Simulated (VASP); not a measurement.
# HfN (F-43m) in VASP: single point with r2SCAN

Aim: the single point of HfN with r2SCAN.

Program: VASP 6.6.1. These are calculated values, not measurements. Logs are shortened: lines on timing, memory, paths and dates and some standing lists are left out, and cuts for length are marked.

**1. The cell of the first run**

It takes space group F-43m (No. 216, cubic). The conventional cell has a = 4.910 Å, b = 4.910 Å, c = 4.910 Å, α = 90.00°, β = 90.00°, γ = 90.00°. Hf (site symmetry -43m) has 4 N at 2.13 Å within 2.8 Å. N (site symmetry -43m) has 4 Hf at 2.13 Å within 2.8 Å.

**2. Single point, r2SCAN**

File POSCAR:

```
HfN
1.0
    0.0000000000      2.4548220000      2.4548220000
    2.4548220000      0.0000000000      2.4548220000
    2.4548220000      2.4548220000      0.0000000000
Hf N
1 1
Direct
    0.0000000000      0.0000000000      0.0000000000
    0.7500000000      0.7500000000      0.7500000000
```

File INCAR.step1:

```
SYSTEM = HfN
PREC     = Accurate       ! precision mode
ENCUT    = 660            ! plane-wave cutoff, eV
ISMEAR   = -1             ! smearing method
SIGMA    = 0.05           ! smearing width, eV
LREAL    = .False.        ! projectors in reciprocal space
LASPH    = .True.         ! aspherical terms in the spheres
NELM     = 120            ! most SCF steps
NBANDS   = 14             ! bands
GGA      = PE             ! functional
ALGO     = Normal         ! electronic algorithm
EDIFF    = 1E-5           ! SCF threshold, eV
LWAVE    = .True.         ! write WAVECAR
LCHARG   = .False.        ! write CHGCAR
GGA_COMPAT= .False.
```

File INCAR.step2:

```
SYSTEM = HfN
PREC     = Accurate       ! precision mode
ENCUT    = 660            ! plane-wave cutoff, eV
EDIFF    = 1E-6           ! SCF threshold, eV
ISMEAR   = -1             ! smearing method
SIGMA    = 0.05           ! smearing width, eV
LREAL    = .False.        ! projectors in reciprocal space
LASPH    = .True.         ! aspherical terms in the spheres
NELM     = 120            ! most SCF steps
ALGO     = Normal         ! electronic algorithm
ISIF     = 2              ! what is computed and relaxed
LWAVE    = .False.        ! write WAVECAR
LCHARG   = .False.        ! write CHGCAR
METAGGA  = R2SCAN         ! meta-GGA
LMIXTAU  = .True.       
NBANDS   = 14             ! bands
ISTART   = 1            
GGA_COMPAT= .False.
```

File KPOINTS:

```
Automatic mesh
0
Gamma
  8 8 8
  0 0 0
```

Potentials or basis: VASP PAW PBE potentials, release 64 (Hf_pv, N).

Command:

```sh
cat potpaw_PBE.64/Hf_pv/POTCAR potpaw_PBE.64/N/POTCAR > POTCAR
cp INCAR.step1 INCAR
mpirun -np 1 vasp_std > vasp.out
cp INCAR.step2 INCAR
mpirun -np 1 vasp_std > vasp.out
```

OUTCAR:

```text
SYSTEM = HfN
   PREC = Accurate
   ENCUT = 660
   EDIFF = 1E-6
   ISMEAR = -1
   LREAL = .False.
   LASPH = .True.
   NELM = 120
   ISIF = 2
   METAGGA = R2SCAN
   ISTART = 1

 ion  position               nearest neighbor table
   1  0.000  0.000  0.000-   2 2.13   2 2.13   2 2.13   2 2.13
   2  0.750  0.750  0.750-   1 2.13   1 2.13   1 2.13   1 2.13

  LATTYP: Found a face centered cubic cell.
 ALAT       =     4.9096440000

  Lattice vectors:

 A1 = (   0.0000000000,   2.4548220000,   2.4548220000)
 A2 = (   2.4548220000,   0.0000000000,   2.4548220000)
 A3 = (   2.4548220000,   2.4548220000,   0.0000000000)

Analysis of symmetry for initial positions (statically):
=====================================================================
 Subroutine PRICEL returns:
 Original cell was already a primitive cell.

 Routine SETGRP: Setting up the symmetry group for a
 face centered cubic supercell.

 Subroutine GETGRP returns: Found 24 space group operations
 (whereof 24 operations were pure point group operations)
 out of a pool of 48 trial point group operations.

The static configuration has the point symmetry T_d .

Analysis of symmetry for dynamics (positions and initial velocities):
=====================================================================
 Subroutine PRICEL returns:
 Original cell was already a primitive cell.

 Routine SETGRP: Setting up the symmetry group for a
 face centered cubic supercell.

 Subroutine GETGRP returns: Found 24 space group operations
 (whereof 24 operations were pure point group operations)
 out of a pool of 48 trial point group operations.

The dynamic configuration has the point symmetry T_d .

 Subroutine INISYM returns: Found 24 space group operations
 (whereof 24 operations are pure point group operations),
 and found     1 'primitive' translations

----------------------------------------------------------------------------------------

                                     Primitive cell

  volume of cell :      29.5863

  direct lattice vectors                    reciprocal lattice vectors
     0.000000000  2.454822000  2.454822000    -0.203680756  0.203680756  0.203680756
     2.454822000  0.000000000  2.454822000     0.203680756 -0.203680756  0.203680756
     2.454822000  2.454822000  0.000000000     0.203680756  0.203680756 -0.203680756

  length of vectors
     3.471642566  3.471642566  3.471642566     0.352785417  0.352785417  0.352785417

  position of ions in fractional coordinates (direct lattice)
     0.000000000  0.000000000  0.000000000
     0.750000000  0.750000000  0.750000000

  ion indices of the primitive-cell ions
   primitive index   ion index
                 1           1
                 2           2

----------------------------------------------------------------------------------------

 KPOINTS: Automatic mesh

Automatic generation of k-mesh.
 Grid dimensions read from file:
 generate k-points for:    8    8    8

 Generating k-lattice:

  Cartesian coordinates                     Fractional coordinates (reciprocal lattice)
    -0.025460094  0.025460094  0.025460094     0.125000000  0.000000000  0.000000000
     0.025460094 -0.025460094  0.025460094     0.000000000  0.125000000  0.000000000
     0.025460094  0.025460094 -0.025460094     0.000000000  0.000000000  0.125000000

  Length of vectors
     0.044098177  0.044098177  0.044098177

  Shift w.r.t. Gamma in fractional coordinates (k-lattice)
     0.000000000  0.000000000  0.000000000

 Subroutine IBZKPT returns following result:
 ===========================================

 Found     29 irreducible k-points:

 Following reciprocal coordinates:
            Coordinates               Weight
  0.000000  0.000000  0.000000      1.000000
  0.125000  0.000000  0.000000      8.000000
  0.250000  0.000000  0.000000      8.000000
  0.375000  0.000000  0.000000      8.000000
  0.500000  0.000000  0.000000      4.000000
  0.125000  0.125000  0.000000      6.000000
[... 16 lines left out ...]
  0.500000  0.250000  0.125000     48.000000
 -0.375000  0.250000  0.125000     24.000000
 [... further k-points ...]
   k-points           NKPTS =     29   k-points in BZ     NKDIM =     29   number of bands    NBANDS=     14
   number of dos      NEDOS =    301   number of ions     NIONS =      2
   total plane-waves  NPLWV =  27000
   dimension x,y,z NGX =    30 NGY =   30 NGZ =   30
   dimension x,y,z NGXF=    60 NGYF=   60 NGZF=   60
   ions per type =               1   1
   NGX,Y,Z   is equivalent  to a cutoff of  14.37, 14.37, 14.37 a.u.
   NGXF,Y,Z  is equivalent  to a cutoff of  28.73, 28.73, 28.73 a.u.
 SYSTEM =  HfN
   PREC   = accura    normal or accurate (medium, high low for compatibility)
   ISTART =      1    job   : 0-new  1-cont  2-samecut
   ICHARG =      0    charge: 1-file 2-atom 10-const
   ISPIN  =      1    spin polarized calculation?
   LNONCOLLINEAR =      F non collinear calculations
   LSORBIT =      F    spin-orbit coupling
   LASPH  =      T    aspherical Exc in radial PAW
   ENCUT  =  660.0 eV  48.51 Ry    6.96 a.u.   7.27  7.27  7.27*2*pi/ulx,y,z
   NELM   =    120;   NELMIN=  2; NELMDL=  0     # of ELM steps
   EDIFF  = 0.1E-05   stopping-criterion for ELM
   LREAL  =      F    real-space projection
   EDIFFG = 0.1E-04   stopping-criterion for IOM
   NSW    =      0    number of steps for IOM
   IBRION =     -1    ionic relax: 0-MD 1-quasi-New 2-CG
   NFREE  =      0    steps in history (QN), initial steepest desc. (CG)
   ISIF   =      2    stress and relaxation
   ISYM   =      2    0-nonsym 1-usesym 2-fastsym
   POTIM  = 0.5000    time-step for ionic-motion
   TEBEG  =    0.0;   TEEND  =   0.0 temperature during run
   PSTRESS=    0.0 pullay stress
   NELECT =      15.0000    total number of electrons
   NUPDOWN=      -1.0000    fix difference up-down
   EMIN   =  10.00;   EMAX   =-10.00  energy-range for DOS
   EFERMI =   0.00;   METHOD = LEGACY
   ISMEAR =    -1;   SIGMA  =   0.05  broadening in eV -4-tet -1-fermi 0-gaus
   EFERMI_NEDOS =   21; number of points for ismear=-14 and -15
   IALGO  =     38    algorithm
   IMIX   =      4    mixing-type and parameters
     AMIX     =   0.40;   BMIX     =  1.00
     AMIX_MAG =   1.60;   BMIX_MAG =  1.00
  volume/ion in A,a.u.               =      14.79        99.83
  Fermi-wavevector in a.u.,A,eV,Ry     =   1.305395  2.466839 23.185087  1.704056
  Thomas-Fermi vector in A             =   2.436267
   LORBIT       =      0    0 simple, 1 ext, 2 COOP (PROOUT), +10 PAW based schemes
   METAGGA = R2SCAN    functional components
   LHFCALC =     F    Hartree Fock is set to
   AEXX    =    0.0000 exact exchange contribution
   IVDW    =     0    specifies the selected vdW correction
   LEPSILON=     F    determine dielectric tensor
   LRPA    =     F    only Hartree local field effects (RPA)
 non-spin polarized calculation
  energy-cutoff  :      660.00
  volume of cell :       29.59
 maximum number of plane-waves:      1158
 NGX is ok and might be reduce to    30

 number of electron      14.9999999 magnetization

 Free energy of the ion-electron system (eV)
  ---------------------------------------------------
  ext. energy  EPLUGINS =         0.00000000
  ---------------------------------------------------
  free energy    TOTEN  =       -57.71838777 eV

  energy without entropy =      -57.71479866  energy(sigma->0) =      -57.71659321

 E-fermi :   5.7701     XC(G=0): -11.9443

 val. band max:        5.7112387619   @ k =  -0.3750   0.2500   0.1250
 cond. band min:       5.9115620653   @ k =   0.1250   0.0000   0.0000
 fundamental gap:      0.2003233033
 Fermi energy:         5.7700673412

 k-point     1 :       0.0000    0.0000    0.0000
  band No.  band energies     occupation
      1     -26.5610      2.00000
      2     -26.5610      2.00000
      3     -26.5610      2.00000
      4     -11.4592      2.00000
      5      -0.0299      2.00000
      6      -0.0299      2.00000
      7      -0.0298      2.00000
      8       5.0987      2.00000
      9       8.2495      0.00000
     10       8.2495      0.00000
     11      12.6913      0.00000
     12      12.6913      0.00000
     13      12.6913      0.00000
     14      16.9905      0.00000

 k-point     2 :       0.1250    0.0000    0.0000
  band No.  band energies     occupation
      1     -26.6363      2.00000
      2     -26.5707      2.00000
      3     -26.5707      2.00000
      4     -11.2833      2.00000
      5      -0.3323      2.00000
      6       0.0829      2.00000
      7       0.0829      2.00000
      8       5.9116      0.11146
      9       8.0150      0.00000
     10       8.0151      0.00000
     11      12.2824      0.00000
     12      13.0054      0.00000
     13      13.0054      0.00000
     14      16.9903      0.00000

 k-point     3 :       0.2500    0.0000    0.0000
  band No.  band energies     occupation
      1     -26.8125      2.00000
      2     -26.5937      2.00000
      3     -26.5937      2.00000
      4     -10.8833      2.00000
      5      -0.6417      2.00000
      6       0.3300      2.00000
      7       0.3300      2.00000
      8       7.3364      0.00000
      9       7.8389      0.00000
     10       7.8389      0.00000
     11      11.6340      0.00000
     12      13.0379      0.00000
     13      13.0379      0.00000
     14      14.9622      0.00000
[... 324 lines left out ...]
 k-point    23 :       0.5000    0.2500    0.1250
  band No.  band energies     occupation
      1     -26.9579      2.00000
      2     -26.7290      2.00000
      3     -26.6487      2.00000
      4     -10.3043      2.00000
      5      -0.5128      2.00000
      6       0.4789      2.00000
      7       1.0224      2.00000
      8       6.1046      0.00248
      9       7.6925      0.00000
     10       9.1111      0.00000
     11      11.6825      0.00000
     12      12.3964      0.00000
     13      12.9475      0.00000
     14      15.7383      0.00000

 k-point    24 :      -0.3750    0.2500    0.1250
  band No.  band energies     occupation
      1     -26.9966      2.00000
      2     -26.7471      2.00000
      3     -26.6624      2.00000
      4     -10.1954      2.00000
      5      -0.0559      2.00000
      6       0.2451      2.00000
      7       1.1413      2.00000
      8       5.7112      1.52866
      9       7.8697      0.00000
     10       8.9228      0.00000
     11      11.7927      0.00000
     12      12.0248      0.00000
     13      13.0337      0.00000
     14      16.2557      0.00000

 [... further k-points ...]

------------------------ aborting loop because EDIFF is reached ----------------------------------------

  FORCE on cell =-STRESS in cart. coord.  units (eV):
  Direction    XX          YY          ZZ          XY          YZ          ZX
  --------------------------------------------------------------------------------------
  -------------------------------------------------------------------------------------
  Total       -0.6871131     -0.6871131     -0.6871131      0.0000000     -0.0000000      0.0000000
  in kB      -37.2090705    -37.2090705    -37.2090705      0.0000000     -0.0000000      0.0000000
  external PRESSURE =     -37.2090705 kB  Pullay stress =       0.0000000 kB

 VOLUME and BASIS-vectors are now :
 -----------------------------------------------------------------------------
  energy-cutoff  :      660.00
  volume of cell :       29.59
      direct lattice vectors                 reciprocal lattice vectors
     0.000000000  2.454822000  2.454822000    -0.203680756  0.203680756  0.203680756
     2.454822000  0.000000000  2.454822000     0.203680756 -0.203680756  0.203680756
     2.454822000  2.454822000  0.000000000     0.203680756  0.203680756 -0.203680756

 POSITION                                       TOTAL-FORCE (eV/Angst)
 -----------------------------------------------------------------------------------
      0.00000      0.00000      0.00000         0.000000      0.000000      0.000000
      3.68223      3.68223      3.68223        -0.000000     -0.000000     -0.000000
 -----------------------------------------------------------------------------------
    total drift:                               -0.000000     -0.000000     -0.000000

  FREE ENERGIE OF THE ION-ELECTRON SYSTEM (eV)
  ---------------------------------------------------
  free  energy   TOTEN  =       -57.7183877692 eV

  energy  without entropy=      -57.7147986550  energy(sigma->0) =      -57.71659321
```

Run time: 64 s. Hardware: 1 thread of Intel Xeon 8481C, shared host; peak memory 0.18 GiB.

Results:

| Property | Result |
| --- | --- |
| Free energy | -57.7184 eV |
| Pressure | -3.7 GPa |
| Band gap on the k mesh | zero (an odd number of electrons rules out a gap without spin polarisation) |

Levels at points of the mesh, in eV from the Fermi level:
```csv
k point,band 5,band 6,band 7,band 8,band 9,band 10,band 11,band 12
"(0.00, 0.00, 0.00)",-5.80,-5.80,-5.80,-0.67,2.48,2.48,6.92,6.92
"(0.50, 0.00, 0.00)",-6.07,-5.18,-5.18,1.58,3.00,3.00,4.69,5.48
"(0.50, 0.50, 0.00)",-7.17,-3.93,-3.93,-1.26,2.50,4.34,4.86,4.86
```

Caveat: the cell stands under tension; the PAW data sets were made with another functional, which shifts forces and pressure a little; spin-orbit coupling is left out, which moves the levels of the heavy elements; an odd number of electrons without spin polarisation forces a metal; a magnetic or distorted state may lie lower.

The gap in the log of VASP goes by the Fermi energy; the results here count the filled bands.